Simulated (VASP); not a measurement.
Set up this calculation in VASP 6.6.1, as the native input.

```
Task                               : single point
Functional                         : HSE06
Potentials or basis                : VASP PAW PBE potentials, release 64 (K_sv, F)
Cutoff                             : 520 eV
k mesh                             : 6 × 6 × 6
Occupations                        : gaussian, width 0.01 eV
Spin                               : no spin polarisation
Dipole correction                  : no
Grid for exact exchange (PRECFOCK) : Normal
Further INCAR settings             : ALGO = Normal; EDIFF = 1e-06; NBANDS = 15
Share of exact exchange            : 0.25
Screening parameter                : 0.2079 1/Å
```

Crystal: KF.

```xyz
2
Lattice="-0.0374 2.6216 2.6216 2.6216 -0.0374 2.6216 2.6216 2.6216 -0.0374" Properties=species:S:1:pos:R:3 pbc="T T T"
K     0.0000    0.0000    0.0000
F     2.6029    2.6029    2.6029
```

This cell differs from its parent crystal: strain along [111] -2.1%.

One way to write it, as run:

POSCAR

```
KF
1.0
   -0.0374027121      2.6215578671      2.6215578671
    2.6215578671     -0.0374027121      2.6215578671
    2.6215578671      2.6215578671     -0.0374027121
K F
1 1
Direct
    0.0000000000      0.0000000000      0.0000000000
    0.5000000000      0.5000000000      0.5000000000
```

INCAR.step1

```
SYSTEM = KF
PREC = Accurate ; ENCUT = 520
EDIFF = 1E-5 ; ISMEAR = 0
SIGMA = 0.01 ; LREAL = .FALSE.
LASPH = .TRUE. ; NELM = 60
ALGO = Normal ; ISIF = 2
LWAVE = .TRUE. ; LCHARG = .FALSE.
NBANDS = 15 ; GGA = PE
```

INCAR.step2

```
SYSTEM = KF
PREC = Accurate ; ENCUT = 520
EDIFF = 1E-6 ; ISMEAR = 0
SIGMA = 0.01 ; LREAL = .FALSE.
LASPH = .TRUE. ; NELM = 60
ALGO = Normal ; ISIF = 2
LWAVE = .FALSE. ; LCHARG = .FALSE.
GGA = PE ; LHFCALC = .TRUE.
HFSCREEN = 0.2079 ; PRECFOCK = Normal
NBANDS = 15 ; ISTART = 1
```

KPOINTS

```
Automatic mesh
0
G
  6 6 6
  0 0 0
```

Potentials or basis: VASP PAW PBE potentials, release 64 (K_sv, F).

Launch:

```console
$ cat potpaw_PBE.64/K_sv/POTCAR potpaw_PBE.64/F/POTCAR > POTCAR
$ cp INCAR.step1 INCAR
$ mpirun -np 1 vasp_std > vasp.out
$ cp INCAR.step2 INCAR
$ mpirun -np 1 vasp_std > vasp.out
```

It gave:

```
Pressure               : 1.9 GPa
Band gap on the k mesh : 8.35 eV
```

Caveat: the cell differs from its parent crystal (strain along [111] -2.1%); the PAW data sets were made with another functional, which shifts forces and pressure a little.

It took 68 min on 1 thread of Intel(R) Xeon(R) Platinum 8259CL CPU @ 2.50GHz (Skylake/Cascade Lake), with other jobs on the host, peak memory 0.29 GiB.
